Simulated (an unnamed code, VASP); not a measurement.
Ta in VASP and in the unnamed code

```
Ta
1.0
     2.99290    0.00000    0.00000
    -1.49645    2.59193    0.00000
     0.00000    0.00000   10.20717
Ta
4
Direct
  0.00000 0.00000 0.00000
  0.00000 0.00000 0.50000
  0.33333 0.66667 0.25000
  0.66667 0.33333 0.75000
```

Alike in both runs: task single point; functional revPBE; k mesh 14 × 14 × 4; occupations fermi-dirac, width 0.1 eV; no spin polarisation.

```csv
,VASP,unnamed code
version,VASP 6.6.1,unnamed code
potentials or method,"VASP PAW PBE potentials, release 64 (Ta_pv)","plane waves (420 eV) with PAW, scalar-relativistic"
plane-wave cutoff (eV),520,420
valence electrons in the cell,44,52
```

```csv
,VASP,unnamed code,unnamed code less VASP
pressure (GPa),-6.8,-6.7,+0.03
"traceless stress, the component that is largest in VASP (GPa)",-0.07,-0.09,-0.025
```

VASP's potentials were made for PBE, not for revPBE. With one functional, cell and mesh, what is left measures potentials, basis and numerics. VASP's potentials hold 44 valence electrons a cell and the unnamed code's 52, so a difference there can come from the potentials and not from the codes.

Spin-orbit coupling is off throughout.
